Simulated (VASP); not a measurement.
CaIrC4N4, 10 atoms in the cell. It takes space group P4/mmm (No. 123, tetragonal). The conventional cell has a = 7.810 Å, b = 7.810 Å, c = 4.723 Å, α = 90.00°, β = 90.00°, γ = 90.00°. Within 3.1 Å of Ca (site symmetry 4/mmm) lie 4 N at 2.35 Å. Ir (site symmetry 4/mmm) has 4 C at 2.00 Å within 2.6 Å. C (site symmetry m2m) has 1 N at 1.17 Å within 1.6 Å. Within 1.6 Å of N (site symmetry m2m) lie 1 C at 1.17 Å. 

```yaml
Program: VASP 6.6.1
Task: single point
Functional: PBE
Potentials_or_basis: VASP PAW PBE potentials, release 64 (Ca_sv, Ir, C, N)
Cutoff: 520 eV
k_mesh: 2 × 2 × 4
Occupations: gaussian, width 0.1 eV
Spin: collinear spin
Starting_moments: "[0.0, 1.0, 0.0, 0.0, 0.0, 0.0, 0.0, 0.0, 0.0, 0.0] μB"
Dipole_correction: no
Further_INCAR_settings: ALGO = Normal; EDIFF = 1e-06; NBANDS = 42
```

Potentials or basis: VASP PAW PBE potentials, release 64 (Ca_sv, Ir, C, N).

Launch:

```console
$ cat potpaw_PBE.64/Ca_sv/POTCAR potpaw_PBE.64/Ir/POTCAR potpaw_PBE.64/C/POTCAR potpaw_PBE.64/N/POTCAR > POTCAR
$ mpirun -np 1 vasp_std > vasp.out
```

Hardware: 1 thread of Intel(R) Xeon(R) Processor (Emerald Rapids), on a shared host.

**Question.** How long does it take, and how much memory?

**Answer.** Run time: 9 min on 1 thread of Intel(R) Xeon(R) Processor (Emerald Rapids) (shared host), peak memory 0.57 GiB. Counts: scf iterations 19, k points 9.
